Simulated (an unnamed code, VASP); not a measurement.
# One calculation of CsBr, two programs

Contents of INCAR:

```
SYSTEM = CsBr
ALGO     = Normal         ! electronic algorithm
EDIFF    = 1E-7           ! SCF threshold, eV
ENCUT    = 520            ! plane-wave cutoff, eV
GGA      = PE             ! functional
ISIF     = 2              ! what is computed and relaxed
ISMEAR   = 0              ! smearing method
LASPH    = .TRUE.         ! aspherical terms in the spheres
LCHARG   = .FALSE.        ! write CHGCAR
LREAL    = .FALSE.        ! projectors in reciprocal space
LWAVE    = .FALSE.        ! write WAVECAR
NBANDS   = 15             ! bands
NELM     = 60             ! most SCF steps
PREC     = Accurate       ! precision mode
SIGMA    = 0.02           ! smearing width, eV
```

File KPOINTS:

```
k-points
0
G
  6 6 6
  0 0 0
```

POSCAR

```
CsBr
1.0
    4.1482051000      0.1714400000     -0.1714400000
    0.1714400000      4.1482051000     -0.1714400000
   -0.1714400000     -0.1714400000      4.1482051000
Cs Br
1 1
Direct
   -0.0336765206     -0.0336765206      0.0336765206
    0.5336765206      0.5336765206      0.4663234794
```

Input for the unnamed code:

```yaml
crystal:
  lattice:
    - [4.1482051, 0.17144, -0.17144]
    - [0.17144, 4.1482051, -0.17144]
    - [-0.17144, -0.17144, 4.1482051]
  atoms:
    - { symbol: Cs, position: [-0.0336765206, -0.0336765206, 0.0336765206] }
    - { symbol: Br, position: [0.5336765206, 0.5336765206, 0.4663234794] }
basis:
  ecutwfc: 420
kpoints:
  mp_grid: { grid: [6, 6, 6] }
hamiltonian:
  xc: pbe
scf:
  occupations: { method: gaussian, width: 0.02 }
output:
  forces: true
  stress: true
  eigenvalues: true
  write_density: true
  write_potential: true
  elf: true
  volumetric_format: npy
```

Alike in both runs: task single point; functional PBE; k mesh 6 × 6 × 6; occupations gaussian, width 0.02 eV; no spin polarisation.

```csv
,VASP,unnamed code
version,VASP 6.6.1,unnamed code
potentials or method,"VASP PAW PBE potentials, release 64 (Cs_sv, Br), cutoff 520 eV","scalar-relativistic, plane waves, PAW"
valence electrons in the cell,16,16
```

The unnamed code gave:

- gap on the k mesh at the Fermi level (eV): 4.95
- least direct gap on the mesh (eV): 4.95
- pressure (GPa): 5.0
- traceless stress, the component that is largest in VASP (GPa): -0.37
- rms of the force components (eV/Å): 0.308

What did VASP give for the same quantities?

gap on the k mesh at the Fermi level (eV): 4.94; least direct gap on the mesh (eV): 4.94; pressure (GPa): 5.1; traceless stress, the component that is largest in VASP (GPa): -0.38; rms of the force components (eV/Å): 0.313.

Atom by atom the forces differ by 0.005 eV/Å (rms over components).

Spin-orbit coupling is off throughout.

How long it took:

|  | unnamed code | VASP |
| --- | --- | --- |
| wall time | 10 s | not given |
| run on | 1 thread | 1 core |
| processor | not recorded | AMD EPYC 7R13 (Zen 3) |
| launch command | `dft run input.yaml --threads 1 --pin off --max-ram 1331MiB --backend cpu --events-out ev --progress --plain --runs-dir out` | `mpirun -np 1 vasp_std > vasp.out` |

Each time is that of a single run on a shared host, so it is rough. A run may also have computed things that aren't shown. The unnamed code was a development build.
